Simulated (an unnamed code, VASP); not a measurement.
# AlAs in VASP and in the unnamed code

```
As Al
1.0
     0.00000    2.83040    2.83040
     2.83040    0.00000    2.83040
     2.83040    2.83040    0.00000
As Al
1 1
Cartesian
  4.2456 4.2456 4.2456
  0.0000 0.0000 0.0000
```

Alike in both runs: task single point; functional PBE; k mesh 8 × 8 × 8; occupations gaussian, width 0.023 eV; no spin polarisation.

```csv
,VASP,unnamed code
version,VASP 6.6.1,unnamed code
potentials or method,"VASP PAW PBE potentials, release 64 (As, Al)",unnamed-code PAW
plane-wave cutoff (eV),500,420
valence electrons in the cell,8,18
```

|  | VASP | unnamed code | unnamed code less VASP |
| --- | --- | --- | --- |
| gap on the k mesh at the Fermi level (eV) | 1.43 | 1.44 | +0.010 |
| least direct gap on the mesh (eV) | 2.06 | 2.05 | -0.007 |
| pressure (GPa) | 2.8 | 2.6 | -0.19 |

The functional is the same, so the differences come from potentials, cutoffs and numerics. VASP's potentials hold 8 valence electrons a cell and the unnamed code's 18, so a difference there can come from the potentials and not from the codes.

Run times:

|  | VASP | unnamed code |
| --- | --- | --- |
| wall time | not given | 3 s |
| run on | 1 core | 2 threads |
| processor | Intel Xeon Platinum 8259CL (Skylake/Cascade Lake) | Intel Xeon at 2.5 GHz (Skylake/Cascade Lake) |
| launch command | `mpirun -np 1 vasp_std > vasp.out` | `dft run input.yaml --threads 2 --pin off --max-ram 5632MiB --backend cpu --events-out ev --progress --plain --runs-dir out` |

Each time is that of a single run on a host shared with other jobs, which can slow it. A run may also have computed things that aren't shown. The unnamed code was a development build.
